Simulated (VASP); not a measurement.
# Fe (Im-3m) in VASP: single point with r2SCAN

Aim: the single point of Fe with r2SCAN.

Program: VASP 6.6.1. These are calculated values, not measurements. Logs are shortened: lines on timing, memory, paths and dates and some standing lists are left out, and cuts for length are marked.

**1. The cell of the first run**

The structure is cubic, space group Im-3m (No. 229). The conventional cell has a = 2.886 Å, b = 2.886 Å, c = 2.886 Å, α = 90.00°, β = 90.00°, γ = 90.00°. Fe (site symmetry m-3m) has 14 Fe at 2.50 to 2.89 Å within 3.3 Å.

**2. Single point, r2SCAN**

POSCAR reads:

```
Fe
1.0
    0.0000000000     -2.8860000000      2.8860000000
    2.8860000000      0.0000000000      0.0000000000
    1.4430000000      1.4430000000      4.3290000000
Fe
4
Direct
    0.0000000000      0.0000000000      0.0000000000
    0.5000000000      0.5000000000      0.0000000000
    0.7500000000      0.2500000000      0.5000000000
    0.2500000000      0.7500000000      0.5000000000
```

INCAR.step1 reads:

```
PREC = Accurate ; ENCUT = 520
ISMEAR = -1 ; SIGMA = 0.05
LREAL = False ; LASPH = True
NELM = 100 ; NBANDS = 24
GGA = PE ; ALGO = Normal
EDIFF = 1E-4 ; LWAVE = True
LCHARG = False
```

INCAR.step2 reads:

```
PREC = Accurate ; ENCUT = 520
EDIFF = 1E-7 ; ISMEAR = -1
SIGMA = 0.05 ; LREAL = False
LASPH = True ; NELM = 100
ALGO = Normal ; ISIF = 2
LWAVE = False ; LCHARG = False
METAGGA = R2SCAN ; LMIXTAU = True
NBANDS = 24 ; ISTART = 1
```

KPOINTS reads:

```
Automatic mesh
0
Gamma
  10 10 10
```

Potentials or basis: VASP PAW PBE potentials, release 64 (Fe).

Run with:

```console
$ cat potpaw_PBE.64/Fe/POTCAR > POTCAR
$ cp INCAR.step1 INCAR
$ mpirun -np 1 vasp_std > vasp.out
$ cp INCAR.step2 INCAR
$ mpirun -np 1 vasp_std > vasp.out
```

OUTCAR:

```text
PREC = Accurate
   ENCUT = 520
   EDIFF = 1E-7
   ISMEAR = -1
   LREAL = False
   LASPH = True
   NELM = 100
   ISIF = 2
   METAGGA = R2SCAN
   ISTART = 1

 ion  position               nearest neighbor table
   1  0.000  0.000  0.000-   4 2.50   2 2.50   3 2.50   4 2.50   2 2.50   3 2.50   2 2.50   2 2.50
                             3 2.89   3 2.89   4 2.89   4 2.89
   2  0.500  0.500  0.000-   3 2.50   1 2.50   4 2.50   3 2.50   1 2.50   4 2.50   1 2.50   1 2.50
                             3 2.89   4 2.89   3 2.89   4 2.89
   3  0.750  0.250  0.500-   1 2.50   2 2.50   4 2.50   1 2.50   2 2.50   4 2.50   4 2.50   4 2.50
                             2 2.89   1 2.89   2 2.89   1 2.89
   4  0.250  0.750  0.500-   2 2.50   1 2.50   3 2.50   2 2.50   1 2.50   3 2.50   3 2.50   3 2.50
                             1 2.89   2 2.89   2 2.89   1 2.89

  LATTYP: Found a body centered orthorhombic cell.
 ALAT       =     2.8860000000
 B/A-ratio  =     1.4142135624
 C/A-ratio  =     2.8284271247

  Lattice vectors:

 A1 = (  -1.4430000000,  -4.3290000000,  -1.4430000000)
 A2 = (   1.4430000000,  -1.4430000000,  -4.3290000000)
 A3 = (   1.4430000000,   1.4430000000,   4.3290000000)

Analysis of symmetry for initial positions (statically):
=====================================================================
 Subroutine PRICEL returns following result:

  LATTYP: Found a body centered cubic cell.
 ALAT       =     2.8860000000

  Lattice vectors:

 A1 = (  -1.4430000000,   1.4430000000,   1.4430000000)
 A2 = (  -1.4430000000,  -1.4430000000,  -1.4430000000)
 A3 = (   1.4430000000,  -1.4430000000,   1.4430000000)

   4 primitive cells build up your supercell.

 Routine SETGRP: Setting up the symmetry group for a
 body centered orthorhombic supercell.

 Subroutine GETGRP returns: Found  8 space group operations
 (whereof  8 operations were pure point group operations)
 out of a pool of  8 trial point group operations.

The static configuration has the point symmetry D_2h.

Analysis of symmetry for dynamics (positions and initial velocities):
=====================================================================
 Subroutine PRICEL returns following result:

  LATTYP: Found a body centered cubic cell.
 ALAT       =     2.8860000000

  Lattice vectors:

 A1 = (  -1.4430000000,   1.4430000000,   1.4430000000)
 A2 = (  -1.4430000000,  -1.4430000000,  -1.4430000000)
[... 106 lines left out ...]
   LASPH  =      T    aspherical Exc in radial PAW
   ENCUT  =  520.0 eV  38.22 Ry    6.18 a.u.   7.59  5.37  8.90*2*pi/ulx,y,z
   NELM   =    100;   NELMIN=  2; NELMDL=  0     # of ELM steps
   EDIFF  = 0.1E-06   stopping-criterion for ELM
   LREAL  =      F    real-space projection
   EDIFFG = 0.1E-05   stopping-criterion for IOM
   NSW    =      0    number of steps for IOM
   IBRION =     -1    ionic relax: 0-MD 1-quasi-New 2-CG
   NFREE  =      0    steps in history (QN), initial steepest desc. (CG)
   ISIF   =      2    stress and relaxation
   ISYM   =      2    0-nonsym 1-usesym 2-fastsym
   POTIM  = 0.5000    time-step for ionic-motion
   TEBEG  =    0.0;   TEEND  =   0.0 temperature during run
   PSTRESS=    0.0 pullay stress
   NELECT =      32.0000    total number of electrons
   NUPDOWN=      -1.0000    fix difference up-down
   EMIN   =  10.00;   EMAX   =-10.00  energy-range for DOS
   EFERMI =   0.00;   METHOD = LEGACY
   ISMEAR =    -1;   SIGMA  =   0.05  broadening in eV -4-tet -1-fermi 0-gaus
   EFERMI_NEDOS =   21; number of points for ismear=-14 and -15
   IALGO  =     38    algorithm
   IMIX   =      4    mixing-type and parameters
     AMIX     =   0.40;   BMIX     =  1.00
     AMIX_MAG =   1.60;   BMIX_MAG =  1.00
  volume/ion in A,a.u.               =      12.02        81.11
  Fermi-wavevector in a.u.,A,eV,Ry     =   1.429394  2.701162 27.798962  2.043166
  Thomas-Fermi vector in A             =   2.549352
   LORBIT       =      0    0 simple, 1 ext, 2 COOP (PROOUT), +10 PAW based schemes
   METAGGA = R2SCAN    functional components
   LHFCALC =     F    Hartree Fock is set to
   AEXX    =    0.0000 exact exchange contribution
   IVDW    =     0    specifies the selected vdW correction
   LEPSILON=     F    determine dielectric tensor
   LRPA    =     F    only Hartree local field effects (RPA)
 non-spin polarized calculation
  energy-cutoff  :      520.00
  volume of cell :       48.07
 maximum number of plane-waves:      1316
   NGX = 15   NGY = 11   NGZ = 17

 number of electron      31.9999985 magnetization

 Free energy of the ion-electron system (eV)
  ---------------------------------------------------
  ext. energy  EPLUGINS =         0.00000000
  ---------------------------------------------------
  free energy    TOTEN  =       -52.33702801 eV

  energy without entropy =      -52.22381161  energy(sigma->0) =      -52.28041981

 E-fermi :   5.1951     XC(G=0): -13.9427

 val. band max:        5.1949283137   @ k =   0.3000  -0.1000   0.1000
 cond. band min:       5.1953481500   @ k =   0.0000   0.4000   0.1000
 fundamental gap:      0.0004198364
 Fermi energy:         5.1950534538

 k-point     1 :       0.0000    0.0000    0.0000
  band No.  band energies     occupation
      1      -3.3870      2.00000
      2       0.8386      2.00000
      3       1.7818      2.00000
      4       1.7818      2.00000
      5       2.3075      2.00000
      6       2.3075      2.00000
[... 637 lines left out ...]
     23       8.3701      0.00000
     24       9.7441      0.00000

 [... further k-points ...]

------------------------ aborting loop because EDIFF is reached ----------------------------------------

  FORCE on cell =-STRESS in cart. coord.  units (eV):
  Direction    XX          YY          ZZ          XY          YZ          ZX
  --------------------------------------------------------------------------------------
  -------------------------------------------------------------------------------------
  Total      -10.0946972    -10.1157373    -10.1157373      0.0000000     -0.0094625      0.0000000
  in kB     -336.4223983   -337.1235955   -337.1235955      0.0000000     -0.3153532      0.0000000
  external PRESSURE =    -336.8898631 kB  Pullay stress =       0.0000000 kB

 VOLUME and BASIS-vectors are now :
 -----------------------------------------------------------------------------
  energy-cutoff  :      520.00
  volume of cell :       48.07
      direct lattice vectors                 reciprocal lattice vectors
     0.000000000 -2.886000000  2.886000000     0.000000000 -0.259875260  0.086625087
     2.886000000  0.000000000  0.000000000     0.346500347 -0.086625087 -0.086625087
     1.443000000  1.443000000  4.329000000     0.000000000  0.173250173  0.173250173

 POSITION                                       TOTAL-FORCE (eV/Angst)
 -----------------------------------------------------------------------------------
      0.00000      0.00000      0.00000        -0.000000      0.000000     -0.000000
      1.44300     -1.44300      1.44300         0.000000     -0.000000     -0.000000
      1.44300     -1.44300      4.32900        -0.000000     -0.000000      0.000000
      2.88600      0.00000      2.88600        -0.000000      0.000000      0.000000
 -----------------------------------------------------------------------------------
    total drift:                                0.000000      0.000000     -0.000000

  FREE ENERGIE OF THE ION-ELECTRON SYSTEM (eV)
  ---------------------------------------------------
  free  energy   TOTEN  =       -52.3370280056 eV

  energy  without entropy=      -52.2238116106  energy(sigma->0) =      -52.28041981
```

OUTCAR.step1:

```text
PREC = Accurate
   ENCUT = 520
   ISMEAR = -1
   LREAL = False
   LASPH = True
   NELM = 100
[... 894 lines left out ...]
      1.44300     -1.44300      1.44300        -0.000000      0.000000      0.000000
      1.44300     -1.44300      4.32900        -0.000000      0.000000      0.000000
      2.88600      0.00000      2.88600         0.000000     -0.000000      0.000000
 -----------------------------------------------------------------------------------
    total drift:                                0.000000      0.000000     -0.000000

  FREE ENERGIE OF THE ION-ELECTRON SYSTEM (eV)
  ---------------------------------------------------
  free  energy   TOTEN  =       -30.5266158026 eV

  energy  without entropy=      -30.3906443756  energy(sigma->0) =      -30.45863009
```

OSZICAR.step1:

```text
N       E                     dE             d eps       ncg     rms          rms(c)
DAV:   1     0.220837044081E+03    0.22084E+03   -0.13951E+04  8280   0.171E+03
DAV:   2    -0.236918796443E+02   -0.24453E+03   -0.23073E+03  8296   0.342E+02
DAV:   3    -0.363227973779E+02   -0.12631E+02   -0.10618E+02  9632   0.104E+02
DAV:   4    -0.367012708357E+02   -0.37847E+00   -0.36415E+00  8576   0.192E+01
DAV:   5    -0.367059022590E+02   -0.46314E-02   -0.46156E-02  9128   0.160E+00    0.211E+01
DAV:   6    -0.312834207631E+02    0.54225E+01   -0.51110E+01  8376   0.968E+01    0.683E+00
DAV:   7    -0.305889651780E+02    0.69446E+00   -0.43297E+00  8232   0.292E+01    0.157E+00
DAV:   8    -0.305423405582E+02    0.46625E-01   -0.49292E-02  9552   0.275E+00    0.681E-01
DAV:   9    -0.305265894235E+02    0.15751E-01   -0.98655E-03 11240   0.828E-01    0.136E-01
DAV:  10    -0.305266158026E+02   -0.26379E-04   -0.72453E-04  8000   0.339E-01
   1 F= -.30526616E+02 E0= -.30458630E+02  d E =-.135971E+00
```

It took 17 min on 1 thread of Intel Xeon 8481C, shared host; peak memory 0.28 GiB.

What came out:

| Property | Result |
| --- | --- |
| Free energy | -52.3370 eV |
| Pressure | -33.7 GPa |
| Band gap on the k mesh | zero (bands 16 and 17 overlap by 0.87 eV) |

Caveat: the cell stands under tension; the PAW data sets were made with another functional, which shifts forces and pressure a little; the run has no spin polarisation. Spin polarisation is off, so any magnetic state and its effect on volume and gap are missing.
